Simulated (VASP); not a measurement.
# Al2Cr2Re (Cmmm) in VASP: single point with r2SCAN

Aim: the single point of Al2Cr2Re with r2SCAN.

Everything below comes from runs of VASP 6.6.1. Logs are shortened: lines on timing, memory, paths and dates and some standing lists are left out, and cuts for length are marked.

## (1) The cell of the first run

The structure is orthorhombic, space group Cmmm (No. 65). Conventional cell: a = 3.228 Å, b = 12.145 Å, c = 3.261 Å, α = 90.00°, β = 90.00°, γ = 90.00°. Cr (site symmetry m2m) has 6 Al at 2.40 to 2.42 Å and 4 Re at 2.91 Å and 6 Cr at 2.98 to 3.26 Å within 3.3 Å. Re (site symmetry mmm) has 2 Al at 2.50 Å and 8 Cr at 2.91 Å and 4 Re at 3.23 to 3.26 Å within 3.3 Å. Al (site symmetry m2m) has 2 Al at 1.94 Å and 6 Cr at 2.40 to 2.42 Å and 1 Re at 2.50 Å within 2.6 Å.

## (2) Single point, r2SCAN

POSCAR reads:

```
Al2Cr2Re
1.0
    3.2279880000      0.0000000000      0.0000000000
    1.6139940000     -6.0724920000      0.0000000000
    0.0000000000      0.0000000000     -3.2611760000
Cr Re Al
2 1 2
Direct
    0.1468600000      0.7062800000      0.0000000000
    0.8531400000      0.2937200000      0.0000000000
    0.5000000000      0.0000000000      0.5000000000
    0.2940100000      0.4119800000      0.5000000000
    0.7059900000      0.5880200000      0.5000000000
```

INCAR.step1 reads:

```
  PREC = Accurate
  ENCUT = 520
  ISMEAR = -1
  SIGMA = 0.0754
  LREAL = False
  LASPH = True
  NELM = 80
  NBANDS = 26
  GGA = PE
  ALGO = Normal
  EDIFF = 1E-4
  LWAVE = True
  LCHARG = False
```

INCAR.step2 reads:

```
  PREC = Accurate
  ENCUT = 520
  EDIFF = 1E-6
  ISMEAR = -1
  SIGMA = 0.0754
  LREAL = False
  LASPH = True
  NELM = 80
  ALGO = Normal
  ISIF = 2
  LWAVE = False
  LCHARG = True
  METAGGA = R2SCAN
  LMIXTAU = True
  LELF = True
  LVHAR = True
  NBANDS = 26
  ISTART = 1
```

KPOINTS reads:

```
Automatic mesh
0
Gamma
  9 9 8
```

Potentials or basis: VASP PAW PBE potentials, release 64 (Cr_pv, Re, Al).

Started as:

```bash
$ cat potpaw_PBE.64/Cr_pv/POTCAR potpaw_PBE.64/Re/POTCAR potpaw_PBE.64/Al/POTCAR > POTCAR
$ cp INCAR.step1 INCAR
$ mpirun -np 1 vasp_std > vasp.out
$ cp INCAR.step2 INCAR
$ mpirun -np 1 vasp_std > vasp.out
```

OUTCAR:

```text
PREC = Accurate
   ENCUT = 520
   EDIFF = 1E-6
   ISMEAR = -1
   LREAL = False
   LASPH = True
   NELM = 80
   ISIF = 2
   METAGGA = R2SCAN
   ISTART = 1

 ion  position               nearest neighbor table
   1  0.147  0.706  0.000-   5 2.40   5 2.40   5 2.40   5 2.40   4 2.42   4 2.42   3 2.91   3 2.91
                             3 2.91   3 2.91   2 2.98   2 2.98
   2  0.853  0.294  0.000-   4 2.40   4 2.40   4 2.40   4 2.40   5 2.42   5 2.42   3 2.91   3 2.91
                             3 2.91   3 2.91   1 2.98   1 2.98
   3  0.500  0.000  0.500-   4 2.50   5 2.50   1 2.91   1 2.91   2 2.91   2 2.91   1 2.91   2 2.91
                             1 2.91   2 2.91
   4  0.294  0.412  0.500-   5 1.94   5 1.94   2 2.40   2 2.40   2 2.40   2 2.40   1 2.42   1 2.42
                             3 2.50
   5  0.706  0.588  0.500-   4 1.94   4 1.94   1 2.40   1 2.40   1 2.40   1 2.40   2 2.42   2 2.42
                             3 2.50

  LATTYP: Found a base centered orthorhombic cell.
 ALAT       =     3.2279880000
 B/A-ratio  =     3.7624006037
 C/A-ratio  =     1.0102813269

  Lattice vectors:

 A1 = (   1.6139940000,   6.0724920000,   0.0000000000)
 A2 = (   1.6139940000,  -6.0724920000,   0.0000000000)
 A3 = (   0.0000000000,   0.0000000000,  -3.2611760000)

Analysis of symmetry for initial positions (statically):
=====================================================================
 Subroutine PRICEL returns:
 Original cell was already a primitive cell.

 Routine SETGRP: Setting up the symmetry group for a
 base centered orthorhombic supercell.

 Subroutine GETGRP returns: Found  8 space group operations
 (whereof  8 operations were pure point group operations)
 out of a pool of  8 trial point group operations.

The static configuration has the point symmetry D_2h.

Analysis of symmetry for dynamics (positions and initial velocities):
=====================================================================
 Subroutine PRICEL returns:
 Original cell was already a primitive cell.

 Routine SETGRP: Setting up the symmetry group for a
 base centered orthorhombic supercell.

 Subroutine GETGRP returns: Found  8 space group operations
 (whereof  8 operations were pure point group operations)
 out of a pool of  8 trial point group operations.

The dynamic configuration has the point symmetry D_2h.

 Subroutine INISYM returns: Found  8 space group operations
 (whereof  8 operations are pure point group operations),
 and found     1 'primitive' translations

----------------------------------------------------------------------------------------

                                     Primitive cell

  volume of cell :      63.9253

  direct lattice vectors                    reciprocal lattice vectors
     3.227988000  0.000000000  0.000000000     0.309790495  0.082338519  0.000000000
     1.613994000 -6.072492000  0.000000000     0.000000000 -0.164677039  0.000000000
     0.000000000  0.000000000 -3.261176000     0.000000000  0.000000000 -0.306637851

  length of vectors
     3.227988000  6.283322029  3.261176000     0.320546069  0.164677039  0.306637851

  position of ions in fractional coordinates (direct lattice)
     0.146860000  0.706280000  0.000000000
     0.853140000  0.293720000  0.000000000
     0.500000000  0.000000000  0.500000000
     0.294010000  0.411980000  0.500000000
     0.705990000  0.588020000  0.500000000

  ion indices of the primitive-cell ions
   primitive index   ion index
                 1           1
                 2           2
                 3           3
                 4           4
                 5           5

----------------------------------------------------------------------------------------

 KPOINTS: Automatic mesh

Automatic generation of k-mesh.
 Grid dimensions read from file:
 generate k-points for:    9    9    8

 Generating k-lattice:

  Cartesian coordinates                     Fractional coordinates (reciprocal lattice)
     0.034421166  0.009148724  0.000000000     0.111111111  0.000000000  0.000000000
     0.000000000 -0.018297449  0.000000000     0.000000000  0.111111111  0.000000000
     0.000000000  0.000000000 -0.038329731     0.000000000  0.000000000  0.125000000

  Length of vectors
     0.035616230  0.018297449  0.038329731

  Shift w.r.t. Gamma in fractional coordinates (k-lattice)
     0.000000000  0.000000000  0.000000000

 Subroutine IBZKPT returns following result:
 ===========================================

 Found    125 irreducible k-points:

 Following reciprocal coordinates:
            Coordinates               Weight
  0.000000  0.000000  0.000000      1.000000
  0.111111  0.000000  0.000000      4.000000
  0.222222  0.000000  0.000000      4.000000
  0.333333 -0.000000  0.000000      4.000000
  0.444444  0.000000  0.000000      4.000000
  0.000000  0.111111  0.000000      2.000000
[... 16 lines left out ...]
 -0.111111  0.333333  0.000000      4.000000
  0.000000  0.444444  0.000000      2.000000
 [... further k-points ...]
   k-points           NKPTS =    125   k-points in BZ     NKDIM =    125   number of bands    NBANDS=     26
   number of dos      NEDOS =    301   number of ions     NIONS =      5
   total plane-waves  NPLWV =  27648
   dimension x,y,z NGX =    24 NGY =   48 NGZ =   24
   dimension x,y,z NGXF=    48 NGYF=   96 NGZF=   48
   ions per type =               2   1   2
   NGX,Y,Z   is equivalent  to a cutoff of  12.36, 12.70, 12.23 a.u.
   NGXF,Y,Z  is equivalent  to a cutoff of  24.72, 25.40, 24.47 a.u.
 SYSTEM =  unknown system
   PREC   = accura    normal or accurate (medium, high low for compatibility)
   ISTART =      1    job   : 0-new  1-cont  2-samecut
   ICHARG =      0    charge: 1-file 2-atom 10-const
   ISPIN  =      1    spin polarized calculation?
   LNONCOLLINEAR =      F non collinear calculations
   LSORBIT =      F    spin-orbit coupling
   LASPH  =      T    aspherical Exc in radial PAW
   ENCUT  =  520.0 eV  38.22 Ry    6.18 a.u.   6.00 11.68  6.06*2*pi/ulx,y,z
   NELM   =     80;   NELMIN=  2; NELMDL=  0     # of ELM steps
   EDIFF  = 0.1E-05   stopping-criterion for ELM
   LREAL  =      F    real-space projection
   EDIFFG = 0.1E-04   stopping-criterion for IOM
   NSW    =      0    number of steps for IOM
   IBRION =     -1    ionic relax: 0-MD 1-quasi-New 2-CG
   NFREE  =      0    steps in history (QN), initial steepest desc. (CG)
   ISIF   =      2    stress and relaxation
   ISYM   =      2    0-nonsym 1-usesym 2-fastsym
   POTIM  = 0.5000    time-step for ionic-motion
   TEBEG  =    0.0;   TEEND  =   0.0 temperature during run
   PSTRESS=    0.0 pullay stress
   NELECT =      37.0000    total number of electrons
   NUPDOWN=      -1.0000    fix difference up-down
   EMIN   =  10.00;   EMAX   =-10.00  energy-range for DOS
   EFERMI =   0.00;   METHOD = LEGACY
   ISMEAR =    -1;   SIGMA  =   0.08  broadening in eV -4-tet -1-fermi 0-gaus
   EFERMI_NEDOS =   21; number of points for ismear=-14 and -15
   IALGO  =     38    algorithm
   IMIX   =      4    mixing-type and parameters
     AMIX     =   0.40;   BMIX     =  1.00
     AMIX_MAG =   1.60;   BMIX_MAG =  1.00
  volume/ion in A,a.u.               =      12.79        86.28
  Fermi-wavevector in a.u.,A,eV,Ry     =   1.364325  2.578200 25.325634  1.861382
  Thomas-Fermi vector in A             =   2.490650
   LORBIT       =      0    0 simple, 1 ext, 2 COOP (PROOUT), +10 PAW based schemes
   METAGGA = R2SCAN    functional components
   LHFCALC =     F    Hartree Fock is set to
   AEXX    =    0.0000 exact exchange contribution
   IVDW    =     0    specifies the selected vdW correction
   LEPSILON=     F    determine dielectric tensor
   LRPA    =     F    only Hartree local field effects (RPA)
 non-spin polarized calculation
  energy-cutoff  :      520.00
  volume of cell :       63.93
 maximum number of plane-waves:      1741
   NGX = 13   NGY = 23   NGZ = 13

 number of electron      37.0000000 magnetization

 Free energy of the ion-electron system (eV)
  ---------------------------------------------------
  ext. energy  EPLUGINS =         0.00000000
  ---------------------------------------------------
  free energy    TOTEN  =       -89.06205772 eV

  energy without entropy =      -88.99099517  energy(sigma->0) =      -89.02652645

 E-fermi :   9.5806     XC(G=0): -13.6073

 val. band max:        9.5796467531   @ k =   0.0000   0.3333   0.0000
 cond. band min:       9.5887631693   @ k =  -0.1111   0.3333   0.3750
 fundamental gap:      0.0091164162
 Fermi energy:         9.5806184237

 k-point     1 :       0.0000    0.0000    0.0000
  band No.  band energies     occupation
      1     -35.2213      2.00000
      2     -35.1335      2.00000
      3     -35.1275      2.00000
      4     -35.1054      2.00000
      5     -35.0636      2.00000
      6     -35.0507      2.00000
[... 18 lines left out ...]
     25      12.9325      0.00000
     26      13.6696      0.00000

 k-point     2 :       0.1111    0.0000    0.0000
  band No.  band energies     occupation
      1     -35.2191      2.00000
      2     -35.1454      2.00000
      3     -35.1230      2.00000
      4     -35.1112      2.00000
      5     -35.0628      2.00000
      6     -35.0506      2.00000
[... 18 lines left out ...]
     25      12.8054      0.00000
     26      13.5418      0.00000

 k-point     3 :       0.2222    0.0000    0.0000
  band No.  band energies     occupation
      1     -35.2135      2.00000
      2     -35.1649      2.00000
      3     -35.1251      2.00000
      4     -35.1228      2.00000
      5     -35.0606      2.00000
      6     -35.0506      2.00000
[... 18 lines left out ...]
     25      11.9030      0.00000
     26      13.9507      0.00000

 k-point     4 :       0.3333   -0.0000    0.0000
  band No.  band energies     occupation
      1     -35.2083      2.00000
      2     -35.1846      2.00000
      3     -35.1372      2.00000
      4     -35.1276      2.00000
      5     -35.0576      2.00000
      6     -35.0510      2.00000
[... 18 lines left out ...]
     25      11.5620      0.00000
     26      13.1573      0.00000
[... 496 lines left out ...]
      1     -35.2086      2.00000
      2     -35.1680      2.00000
      3     -35.1263      2.00000
      4     -35.1236      2.00000
      5     -35.0604      2.00000
      6     -35.0508      2.00000
[... 18 lines left out ...]
     25      11.9414      0.00000
     26      14.2576      0.00000

 k-point    23 :      -0.1111    0.3333    0.0000
  band No.  band energies     occupation
      1     -35.2133      2.00000
      2     -35.1481      2.00000
      3     -35.1265      2.00000
      4     -35.1108      2.00000
      5     -35.0627      2.00000
      6     -35.0507      2.00000
[... 18 lines left out ...]
     25      11.8192      0.00000
     26      13.9578      0.00000

 k-point    24 :       0.0000    0.4444    0.0000
  band No.  band energies     occupation
      1     -35.2143      2.00000
      2     -35.1346      2.00000
      3     -35.1335      2.00000
      4     -35.1054      2.00000
      5     -35.0635      2.00000
      6     -35.0508      2.00000
[... 18 lines left out ...]
     25      12.1107      0.00000
     26      13.3778      0.00000

 [... further k-points ...]
[... 5 lines left out ...]
  --------------------------------------------------------------------------------------
  -------------------------------------------------------------------------------------
  Total       21.3264416     12.0299554     -3.1373619     -0.0000000      0.0000000      0.0000000
  in kB      534.5100542    301.5098463    -78.6325036     -0.0000000      0.0000000      0.0000000
  external PRESSURE =     252.4624656 kB  Pullay stress =       0.0000000 kB

 VOLUME and BASIS-vectors are now :
 -----------------------------------------------------------------------------
  energy-cutoff  :      520.00
  volume of cell :       63.93
      direct lattice vectors                 reciprocal lattice vectors
     3.227988000  0.000000000  0.000000000     0.309790495  0.082338519  0.000000000
     1.613994000 -6.072492000  0.000000000     0.000000000 -0.164677039  0.000000000
     0.000000000  0.000000000 -3.261176000     0.000000000  0.000000000 -0.306637851

 POSITION                                       TOTAL-FORCE (eV/Angst)
 -----------------------------------------------------------------------------------
      1.61399     -4.28888      0.00000         0.000000     -3.157723      0.000000
      3.22799     -1.78361      0.00000         0.000000      3.157723      0.000000
      1.61399      0.00000     -1.63059        -0.000000      0.000000      0.000000
      1.61399     -2.50175     -1.63059         0.000000      9.747350      0.000000
      3.22799     -3.57075     -1.63059        -0.000000     -9.747350      0.000000
 -----------------------------------------------------------------------------------
    total drift:                                0.000000     -0.000000      0.000000

  FREE ENERGIE OF THE ION-ELECTRON SYSTEM (eV)
  ---------------------------------------------------
  free  energy   TOTEN  =       -89.0620577183 eV

  energy  without entropy=      -88.9909951731  energy(sigma->0) =      -89.02652645
```

It took 7.9 min on 1 thread of Intel Xeon Platinum 8259CL at 2.50GHz (Skylake/Cascade Lake), shared host; peak memory 0.33 GiB.

Results:

```
Free energy            : -89.0621 eV
Pressure               : 25.2 GPa
Largest force          : 9.747 eV/Å
Band gap on the k mesh : zero (an odd number of electrons rules out a gap without spin polarisation)
```

Forces on the atoms (eV/Å):
```
Cr   0.000 -3.158  0.000
Cr   0.000  3.158  0.000
Re   0.000  0.000  0.000
Al   0.000  9.747  0.000
Al   0.000 -9.747  0.000
```

Stress tensor (GPa, compression positive):
```
53.45  0.00  0.00
 0.00 30.15  0.00
 0.00  0.00 -7.86
```

Caveat: the cell stands under pressure; the PAW data sets were made with another functional, which shifts forces and pressure a little; spin-orbit coupling is left out, which moves the levels of the heavy elements; the run has no spin polarisation. Spin polarisation is off, so any magnetic state and its effect on volume and gap are missing.
